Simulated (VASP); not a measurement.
# CmSe (P-6m2) in VASP: further runs, part 2 of 2

VASP 6.6.1.

## 3. Relaxation of shape and atoms at fixed volume, PBE+U, collinear spin

The input, INCAR:

```
SYSTEM = CmSe
PREC = Accurate
ENCUT = 600
EDIFF = 1E-6
ISMEAR = 0
SIGMA = 0.05
LREAL = .FALSE.
LASPH = .TRUE.
NELM = 150
ALGO = Normal
ISIF = 4
LWAVE = .FALSE.
LCHARG = .FALSE.
ISPIN = 2
MAGMOM = 7.87 0
LORBIT = 11
LMAXMIX = 6
LDAU = .TRUE.
LDAUTYPE = 2
LDAUL = 3 -1
LDAUU = 7 0
LDAUJ = 0 0
LDAUPRINT = 1
GGA = PE
IBRION = 2
NSW = 60
EDIFFG = -0.01
```

The input, KPOINTS:

```
regular mesh
0
G
  8 8 6
  0 0 0
```

The input, POSCAR:

```
CmSe
1.0
    3.9694367177      0.0000000000      0.0000000000
   -1.9847183589      3.4376330362      0.0000000000
    0.0000000000      0.0000000000      3.9251305908
Cm Se
1 1
Direct
    0.0000000000      0.0000000000      0.0000000000
    0.6666666667      0.3333333333      0.5000000000
```

Potentials or basis: VASP PAW PBE potentials, release 64 (Cm, Se).

On the command line:

```console
$ cat potpaw_PBE.64/Cm/POTCAR potpaw_PBE.64/Se/POTCAR > POTCAR
$ mpirun -np 1 vasp_std > vasp.out
```

OUTCAR:

```text
SYSTEM = CmSe
   PREC = Accurate
   ENCUT = 600
   EDIFF = 1E-6
   ISMEAR = 0
   LREAL = .FALSE.
   LASPH = .TRUE.
   NELM = 150
   ISIF = 4
   ISPIN = 2
   LORBIT = 11
   GGA = PE
   IBRION = 2
   NSW = 60
   EDIFFG = -0.01

 ion  position               nearest neighbor table
   1  0.000  0.000  0.000-   2 3.02   2 3.02   2 3.02   2 3.02   2 3.02   2 3.02
   2  0.667  0.333  0.500-   1 3.02   1 3.02   1 3.02   1 3.02   1 3.02   1 3.02

  LATTYP: Found a hexagonal cell.
 ALAT       =     3.9694367177
 C/A-ratio  =     0.9888381828

  Lattice vectors:

 A1 = (   3.9694367177,   0.0000000000,   0.0000000000)
 A2 = (  -1.9847183589,   3.4376330362,   0.0000000000)
 A3 = (   0.0000000000,   0.0000000000,   3.9251305908)

Analysis of symmetry for initial positions (statically):
=====================================================================
 Subroutine PRICEL returns:
 Original cell was already a primitive cell.

 Routine SETGRP: Setting up the symmetry group for a
 hexagonal supercell.

 Subroutine GETGRP returns: Found 12 space group operations
[... 284 lines left out ...]
  o =  0.0047  v =  0.0000  0.0000  0.0000  0.0000  0.0000  0.0000  0.0000  0.0000 -0.0000 -0.9087 -0.0000 -0.4175  0.0000  0.0000      0.0000  0.0000  0.0000  0.0000  0.0000  0.0000  0.0000  0.0000  0.0000  0.0000  0.0000  0.0000  0.0000  0.0000
  o =  0.0047  v =  0.0000  0.0000  0.0000  0.0000  0.0000  0.0000  0.0000  0.0000 -0.0000 -0.4175 -0.0000  0.9087 -0.0000 -0.0000      0.0000  0.0000  0.0000  0.0000  0.0000  0.0000  0.0000  0.0000  0.0000  0.0000  0.0000  0.0000  0.0000  0.0000
  o =  0.0075  v =  0.0000  0.0000  0.0000  0.0000  0.0000  0.0000  0.0000 -0.0000 -0.9995  0.0000 -0.0000 -0.0000 -0.0301  0.0000      0.0000  0.0000  0.0000  0.0000  0.0000  0.0000  0.0000  0.0000  0.0000  0.0000  0.0000  0.0000  0.0000  0.0000
  o =  0.0075  v =  0.0000  0.0000  0.0000  0.0000  0.0000  0.0000  0.0000 -0.0000  0.0301  0.0000  0.0000 -0.0000 -0.9995 -0.0000      0.0000  0.0000  0.0000  0.0000  0.0000  0.0000  0.0000  0.0000  0.0000  0.0000  0.0000  0.0000  0.0000  0.0000
  o =  0.9949  v =  0.0000 -0.0000  0.0000 -0.0000  0.0000 -0.0000  1.0000  0.0000  0.0000  0.0000  0.0000  0.0000  0.0000  0.0000      0.0000  0.0000  0.0000  0.0000  0.0000  0.0000  0.0000  0.0000  0.0000  0.0000  0.0000  0.0000  0.0000  0.0000
  o =  0.9960  v =  0.0000 -0.0000 -0.0000  1.0000 -0.0000  0.0000  0.0000  0.0000  0.0000  0.0000  0.0000  0.0000  0.0000  0.0000      0.0000  0.0000  0.0000  0.0000  0.0000  0.0000  0.0000  0.0000  0.0000  0.0000  0.0000  0.0000  0.0000  0.0000
  o =  0.9965  v =  1.0000  0.0000  0.0000 -0.0000 -0.0000  0.0000 -0.0000  0.0000  0.0000  0.0000  0.0000  0.0000  0.0000  0.0000      0.0000  0.0000  0.0000  0.0000  0.0000  0.0000  0.0000  0.0000  0.0000  0.0000  0.0000  0.0000  0.0000  0.0000
  o =  0.9970  v =  0.0000  0.0000 -0.9087 -0.0000 -0.4175 -0.0000  0.0000  0.0000  0.0000  0.0000  0.0000  0.0000  0.0000  0.0000      0.0000  0.0000  0.0000  0.0000  0.0000  0.0000  0.0000  0.0000  0.0000  0.0000  0.0000  0.0000  0.0000  0.0000
  o =  0.9970  v =  0.0000  0.0000 -0.4175  0.0000  0.9087  0.0000 -0.0000  0.0000  0.0000  0.0000  0.0000  0.0000  0.0000  0.0000      0.0000  0.0000  0.0000  0.0000  0.0000  0.0000  0.0000  0.0000  0.0000  0.0000  0.0000  0.0000  0.0000  0.0000
  o =  0.9981  v = -0.0000 -0.0137 -0.0000 -0.0000 -0.0000  0.9999 -0.0000  0.0000  0.0000  0.0000  0.0000  0.0000  0.0000  0.0000      0.0000  0.0000  0.0000  0.0000  0.0000  0.0000  0.0000  0.0000  0.0000  0.0000  0.0000  0.0000  0.0000  0.0000
  o =  0.9981  v =  0.0000 -0.9999 -0.0000 -0.0000  0.0000 -0.0137 -0.0000  0.0000  0.0000  0.0000  0.0000  0.0000  0.0000  0.0000      0.0000  0.0000  0.0000  0.0000  0.0000  0.0000  0.0000  0.0000  0.0000  0.0000  0.0000  0.0000  0.0000  0.0000

--------------------------------------- Ionic step        3  -------------------------------------------

 number of electron      24.0000000 magnetization       7.9542595

 Free energy of the ion-electron system (eV)
  ---------------------------------------------------
  ext. energy  EPLUGINS =         0.00000000
  ---------------------------------------------------
  free energy    TOTEN  =       -23.83051768 eV

  energy without entropy =      -23.83028595  energy(sigma->0) =      -23.83040182

 E-fermi :   8.0308     XC(G=0): -10.3151

 val. band max:        8.0224364431   @ k =   0.5000   0.0000   0.0000
 cond. band min:       8.2049037758   @ k =   0.3750   0.0000   0.0000
 fundamental gap:      0.1824673327
 Fermi energy:         8.0308347878

 spin component 1

 k-point     1 :       0.0000    0.0000    0.0000
  band No.  band energies     occupation
      1     -44.8575      1.00000
      2     -14.5855      1.00000
      3     -14.5104      1.00000
      4     -14.5104      1.00000
      5      -6.2770      1.00000
      6       0.8334      1.00000
[... 1128 lines left out ...]
  FREE ENERGIE OF THE ION-ELECTRON SYSTEM (eV)
  ---------------------------------------------------
  free  energy   TOTEN  =       -23.8305176849 eV

  energy  without entropy=      -23.8302859544  energy(sigma->0) =      -23.83040182

 reached required accuracy - stopping structural energy minimisation

 total charge

# of ion       s       p       d       f       tot
--------------------------------------------------
    1        2.148   6.229   0.778   6.991  16.146
    2        1.434   2.440   0.028   0.000   3.902
--------------------------------------------------
tot          3.583   8.669   0.806   6.991  20.048

 magnetization (x)

# of ion       s       p       d       f       tot
--------------------------------------------------
    1        0.045  -0.069   0.411   6.930   7.317
    2       -0.006  -0.086   0.019   0.000  -0.074
--------------------------------------------------
tot          0.039  -0.156   0.430   6.930   7.243
```

OSZICAR:

```text
N       E                     dE             d eps       ncg     rms          rms(c)
DAV:   1     0.195731973988E+03    0.19573E+03   -0.11435E+04  3224   0.160E+03
DAV:   2     0.157163613628E+02   -0.18002E+03   -0.16774E+03  3636   0.301E+02
DAV:   3    -0.179966412119E+02   -0.33713E+02   -0.32664E+02  3768   0.122E+02
DAV:   4    -0.200446616671E+02   -0.20480E+01   -0.20384E+01  5092   0.278E+01
[... 25 lines left out ...]
DAV:   2    -0.238308825817E+02    0.32634E-03   -0.68655E-03  3916   0.667E-01    0.285E-01
DAV:   3    -0.238306969242E+02    0.18566E-03   -0.19019E-04  4768   0.146E-01    0.826E-02
DAV:   4    -0.238305092784E+02    0.18765E-03   -0.21709E-04  4160   0.252E-01    0.442E-02
DAV:   5    -0.238305170902E+02   -0.78118E-05   -0.85953E-05  3912   0.642E-02    0.185E-02
DAV:   6    -0.238305176849E+02   -0.59472E-06   -0.29113E-06  3740   0.153E-02
   3 F= -.23830518E+02 E0= -.23830402E+02  d E =-.481691E-03  mag=     7.9543
```

It took 75 s on 1 thread of Intel Xeon 6975P-C (Granite Rapids), shared host; peak memory 0.29 GiB.

What came out:

```
Free energy                                           : -23.8305 eV
Energy gained by relaxing                             : 0.2 meV/atom
Ionic steps                                           : 3
Pressure after relaxing                               : 0.1 GPa
Net moment                                            : 7.95 μB per cell
Site moments                                          : Cm +7.32; Se -0.07 μB
Valence electrons inside the program's atomic spheres : Cm 16.15; Se 3.90
```

Step by step:
| step | energy change (eV) | largest force (eV/Å) | pressure (GPa) | volume (Å³) |
| --- | --- | --- | --- | --- |
| 1 | 0.0000 | 0.0000 | 0.18 | 53.56 |
| 2 | -0.0004 | 0.0000 | 0.10 | 53.56 |
| 3 | -0.0005 | 0.0000 | 0.08 | 53.56 |

Final structure:
```
CELL_PARAMETERS angstrom
3.95919 0.00000 0.00000
-1.97959 3.42876 0.00000
0.00000 0.00000 3.94548
ATOMIC_POSITIONS crystal
Cm 0.00000 0.00000 0.00000
Se 0.66667 0.33333 0.50000
```

Levels at points of the mesh, in eV from the Fermi level:
Spin up:
```csv
k point,band 13,band 14,band 15,band 16,band 17,band 18,band 19,band 20
"(0.00, 0.00, 0.00)",-2.97,-2.97,-2.39,-2.27,-0.01,2.83,2.83,3.03
"(0.50, 0.00, 0.00)",-5.87,-3.49,-2.45,-1.52,2.24,2.85,3.60,3.69
"(0.00, 0.00, 0.50)",-6.50,-2.47,-2.47,0.49,0.49,2.10,2.46,2.46
"(0.50, 0.00, 0.50)",-4.98,-4.46,-3.74,-0.53,2.55,3.82,4.04,4.59
```
Spin down:
| k point | band 4 | band 5 | band 6 | band 7 | band 8 | band 9 | band 10 | band 11 | band 12 | band 13 |
| --- | --- | --- | --- | --- | --- | --- | --- | --- | --- | --- |
| (0.00, 0.00, 0.00) | -19.52 | -14.24 | -2.71 | -2.71 | -2.51 | -0.56 | 0.90 | 3.20 | 3.20 | 3.48 |
| (0.50, 0.00, 0.00) | -19.61 | -13.26 | -5.49 | -3.40 | -2.60 | -0.01 | 3.14 | 3.29 | 3.48 | 3.55 |
| (0.00, 0.00, 0.50) | -19.48 | -13.10 | -6.04 | -2.59 | -2.59 | 2.16 | 2.16 | 2.84 | 2.95 | 2.95 |
| (0.50, 0.00, 0.50) | -19.58 | -13.44 | -4.50 | -4.24 | -3.53 | 1.29 | 2.76 | 3.56 | 3.72 | 3.78 |

Eigenvalues of the final occupation matrices:
```csv
site,spin,trace,eigenvalues
site 1 f,1,6.98,0.99 1.00 1.00 1.00 1.00 1.00 1.00
site 1 f,2,0.03,0.00 0.00 0.00 0.00 0.00 0.01 0.01
```

Caveat: the magnetic or orbital state may not be the lowest; spin-orbit coupling is left out, which moves the levels of the heavy elements.

## 4. Single point, PBE+U, collinear spin

The input, INCAR:

```
SYSTEM = CmSe
PREC = Accurate ; ENCUT = 520
EDIFF = 1E-6 ; ISMEAR = 0
SIGMA = 0.05 ; LREAL = .False.
LASPH = .True. ; NELM = 150
ALGO = Normal ; ISIF = 2
LWAVE = .False. ; LCHARG = .False.
ISPIN = 2 ; MAGMOM = 7.87 -0.06
LORBIT = 11 ; LMAXMIX = 6
LDAU = .True. ; LDAUTYPE = 2
LDAUL = 3 -1 ; LDAUU = 7 0
LDAUJ = 0 0 ; LDAUPRINT = 1
GGA = PE ; NBANDS = 23
```

The input, KPOINTS:

```
regular mesh
0
Gamma
  6 6 5
  0 0 0
```

The input, POSCAR:

```
CmSe
1.0
    3.9626232778      0.0000000000      0.0000000000
   -1.9813116389      3.4317324242      0.0000000000
    0.0000000000      0.0000000000      3.9435282848
Cm Se
1 1
Direct
    0.0000000000      0.0000000000      0.0000000000
    0.6666666667      0.3333333333      0.5000000000
```

On the command line:

```console
$ cat potpaw_PBE.64/Cm/POTCAR potpaw_PBE.64/Se/POTCAR > POTCAR
$ mpirun -np 1 vasp_std > vasp.out
```

Wall time 32 s (1 thread of Intel Xeon 6975P-C (Granite Rapids), shared host); peak memory 0.23 GiB.

Results (log left out):

| Property | Result |
| --- | --- |
| Free energy | -23.8360 eV |
| Pressure | -0.3 GPa |
| Net moment | 7.89 μB per cell |
| Site moments | Cm +7.29; Se -0.07 μB |
| Valence electrons inside the program's atomic spheres | Cm 16.14; Se 3.90 |

Stress tensor (GPa, compression positive):
```
-0.32  0.00  0.00
 0.00 -0.32  0.00
 0.00  0.00 -0.12
```

Levels at points of the mesh, in eV from the Fermi level:
Spin up:
```tsv
k point	band 13	band 14	band 15	band 16	band 17	band 18	band 19	band 20
(0.00, 0.00, 0.00)	-2.97	-2.97	-2.39	-2.25	-0.02	2.83	2.83	3.02
(0.50, 0.00, 0.00)	-5.87	-3.49	-2.46	-1.51	2.24	2.85	3.58	3.69
```
Spin down:
```csv
k point,band 5,band 6,band 7,band 8,band 9,band 10,band 11,band 12
"(0.00, 0.00, 0.00)",-14.25,-2.73,-2.73,-2.51,-0.61,0.86,3.17,3.17
"(0.50, 0.00, 0.00)",-13.26,-5.50,-3.40,-2.61,-0.05,3.11,3.27,3.47
```

Eigenvalues of the final occupation matrices:
```tsv
site	spin	trace	eigenvalues
site 1 f	1	6.98	0.99 1.00 1.00 1.00 1.00 1.00 1.00
site 1 f	2	0.03	0.00 0.00 0.00 0.00 0.00 0.01 0.01
```

Caveat: the magnetic or orbital state may not be the lowest; spin-orbit coupling is left out, which moves the levels of the heavy elements.

## 5. The runs side by side

```tsv
task	cell	k mesh	cutoff (eV)	gap on the mesh (eV)	pressure (GPa)	moment (μB)
single point	a = 3.961, b = 3.961, c = 3.942 Å, angles 90.0, 90.0, 120.0°, 2 atoms	8 × 8 × 6	520	none	0.0	7.96
relaxation of shape and atoms at fixed volume	relaxed from a = 3.969, b = 3.969, c = 3.925 Å, angles 90.0, 90.0, 120.0°, 2 atoms	8 × 8 × 6	600	none	0.1	7.95
single point	a = 3.963, b = 3.963, c = 3.944 Å, angles 90.0, 90.0, 120.0°, 2 atoms	6 × 6 × 5	520	none	-0.3	7.89
```

Alike in all rows: level PBE+U; potentials or basis VASP PAW PBE potentials, release 64 (Cm, Se); spin collinear; Cm f U = 7.0 eV; smearing gaussian 0.05 eV.

Caveats: the magnetic or orbital state may not be the lowest; spin-orbit coupling is left out, which moves the levels of the heavy elements.

Absolute energies hang on the potentials; compare differences alone.

The gap in the log of VASP goes by the Fermi energy; the results here count the filled bands.